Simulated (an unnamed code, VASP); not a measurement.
InCuO: VASP beside the unnamed code

```
CELL_PARAMETERS angstrom
6.18249 0.00000 0.00000
0.00000 3.61421 0.00000
0.00000 0.00000 4.81119
ATOMIC_POSITIONS crystal
In 0.25000 0.00000 0.00681
In 0.75000 0.00000 0.99319
Cu 0.00000 0.50000 0.50000
Cu 0.50000 0.50000 0.50000
O 0.25000 0.50000 0.71085
O 0.75000 0.50000 0.28915
```

Change from the starting cell: the structure that the rattled cell fell into.

Alike in both runs: functional PBE; k mesh 6 × 10 × 8; occupations gaussian, width 0.1 eV; no spin polarisation.

The unnamed code relaxed the structure, and its values are those at the end. VASP's run is a single point on that final structure, the one shown.

|  | VASP | unnamed code |
| --- | --- | --- |
| version | VASP 6.6.1 | unnamed code |
| potentials or method | VASP PAW PBE potentials, release 64 (In_d, Cu_sv_GW, O) | scalar-relativistic, plane waves, PAW |
| plane-wave cutoff (eV) | 820 | 420 |
| valence electrons in the cell | 76 | 76 |

The unnamed code gave:

| Quantity | Value |
| --- | --- |
| gap on the k mesh at the Fermi level (eV) | none |
| pressure (GPa) | 0.0 |
| rms of the force components (eV/Å) | 0.002 |

Question: What did VASP give for the same quantities?

Answer: gap on the k mesh at the Fermi level (eV): none; pressure (GPa): -0.3; rms of the force components (eV/Å): 0.005.

A gap of «none» marks a metal or a gap that the smearing closes. With one functional, cell and mesh, what is left measures potentials, basis and numerics.

Run times:

- unnamed code: 110 s of wall time on 1 thread of an AMD EPYC 9R45 (Zen 5), started by `dft run input.yaml --threads 1 --pin off --max-ram 2560MiB --backend cpu --events-out ev --progress --plain --runs-dir out`.

Each run was timed once on a shared host, so it is rough. The unnamed code's time covers its whole relaxation, of 8 steps. The unnamed code was a development build.
